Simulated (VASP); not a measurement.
## GaP: single point with PBE

The system is GaP.

```
CELL_PARAMETERS angstrom
0.00681 2.72525 2.72525
2.72525 0.00681 2.72525
2.73206 2.73206 0.00000
ATOMIC_POSITIONS crystal
Ga 0.00000 0.00000 0.00000
P 0.75000 0.75000 0.75000
```

This cell differs from its parent crystal: strain +0.0050 x Voigt [0, 0, 0, 0, 0, 1].

- Program: VASP 6.6.1
- Task: single point
- Functional: PBE
- Potentials or basis: VASP PAW PBE potentials, release 64 (Ga_d, P)
- Cutoff: 520 eV
- k mesh: 8 × 8 × 8
- Occupations: gaussian, width 0.05 eV
- Spin: no spin polarisation
- Dipole correction: no
- Further INCAR settings: ALGO = Normal; EDIFF = 1e-06; NBANDS = 16

```
Pressure               : 2.4 GPa
Largest force          : 0.039 eV/Å
Band gap on the k mesh : 1.63 eV (least direct gap 1.82 eV)
```

Forces in eV/Å, atoms in the order of the input:
```
Ga   0.000  0.000 -0.039
P    0.000  0.000  0.039
```

Stress tensor (GPa, compression positive):
```
 2.43 -0.45  0.00
-0.45  2.43  0.00
 0.00  0.00  2.42
```

Levels at points of the mesh, in eV from the valence-band top:
| k point | band 6 | band 7 | band 8 | band 9 | band 10 | band 11 | band 12 | band 13 |
| --- | --- | --- | --- | --- | --- | --- | --- | --- |
| (0.00, 0.00, 0.00) | -12.50 | -0.02 | -0.01 | 0.00 | 1.82 | 3.85 | 3.88 | 3.92 |
| (0.50, 0.00, 0.00) | -10.42 | -6.64 | -1.14 | -1.14 | 1.64 | 4.68 | 4.72 | 8.27 |
| (0.50, 0.50, 0.00) | -9.53 | -6.76 | -2.71 | -2.66 | 1.64 | 1.82 | 10.58 | 10.60 |
| (0.00, 0.00, 0.50) | -10.45 | -6.64 | -1.11 | -1.11 | 1.69 | 4.70 | 4.74 | 8.29 |
| (0.50, 0.00, 0.50) | -9.53 | -6.76 | -2.69 | -2.69 | 1.65 | 1.81 | 10.58 | 10.59 |

It took 49 s on 1 thread of AMD EPYC 7R13 Processor (Zen 3) (shared host), peak memory 0.18 GiB.

Caveat: the cell differs from its parent crystal (strain +0.0050 x Voigt [0, 0, 0, 0, 0, 1]). A k mesh can miss the band edges.
